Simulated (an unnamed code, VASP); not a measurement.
## MgS in VASP and in the unnamed code

INCAR

```
SYSTEM = MgS
PREC = Accurate
ENCUT = 600
EDIFF = 1E-6
ISMEAR = 0
SIGMA = 0.1
LREAL = .False.
LASPH = .True.
NELM = 120
ALGO = Normal
ISIF = 2
LWAVE = .False.
LCHARG = .False.
GGA = CA
NBANDS = 11
GGA_COMPAT = .False.
```

Contents of KPOINTS:

```
Automatic mesh
0
Gamma
  6 6 6
  0 0 0
```

POSCAR

```
MgS
1.0
    0.0000000000      2.8100000000      2.8100000000
    2.8100000000      0.0000000000      2.8100000000
    2.8100000000      2.8100000000      0.0000000000
Mg S
1 1
Direct
    0.0000000000      0.0000000000      0.0000000000
    0.2500000000      0.2500000000      0.2500000000
```

Input for the unnamed code:

```yaml
crystal:
  lattice:
    - [0.0, 2.81, 2.81]
    - [2.81, 0.0, 2.81]
    - [2.81, 2.81, 0.0]
  atoms:
    - { symbol: Mg, position: [0.0, 0.0, 0.0] }
    - { symbol: S, position: [0.25, 0.25, 0.25] }
basis:
  ecutwfc: 420
kpoints:
  mp_grid: { grid: [6, 6, 6] }
hamiltonian:
  xc: lda
  pseudopotentials: { kind: paw, paw: { folder: soft_1 } }
scf:
  occupations: { method: gaussian, width: 0.1 }
output:
  forces: true
  stress: true
  eigenvalues: true
```

Alike in both runs: task single point; functional LDA; k mesh 6 × 6 × 6; occupations gaussian, width 0.1 eV; no spin polarisation.

|  | VASP | unnamed code |
| --- | --- | --- |
| version | VASP 6.6.1 | unnamed code |
| potentials or method | VASP PAW LDA potentials, release 64 (Mg, S), cutoff 600 eV | scalar-relativistic, plane waves, PAW |
| valence electrons in the cell | 8 | 16 |

VASP gave:

```
gap on the k mesh at the Fermi level (eV) : 3.31
least direct gap on the mesh (eV)         : 3.31
pressure (GPa)                            : -1.2
```

Problem. Estimate the unnamed code's values.

Solution. gap on the k mesh at the Fermi level (eV): 3.29; least direct gap on the mesh (eV): 3.29; pressure (GPa): -0.8.

LDA's correlation is that of Perdew and Zunger in VASP and of Perdew and Wang (1992) in the unnamed code. VASP's potentials hold 8 valence electrons a cell and the unnamed code's 16, so a difference there can come from the potentials and not from the codes.

Time and hardware:

|  | VASP | unnamed code |
| --- | --- | --- |
| wall time | not given | 0.47 s |
| run on | 1 core | 4 threads |
| processor | Intel Xeon 6975P-C (Granite Rapids) | AMD EPYC 7R43 (Zen 3) |
| launch command | `mpirun -np 1 vasp_std > vasp.out` | `dft run input.yaml --threads 4 --pin off --max-ram 10240MiB --backend cpu --events-out ev --progress --plain --runs-dir out` |

Each run was timed once on a shared host, so it is rough. A time includes anything else that the run computed. The unnamed code was a development build.
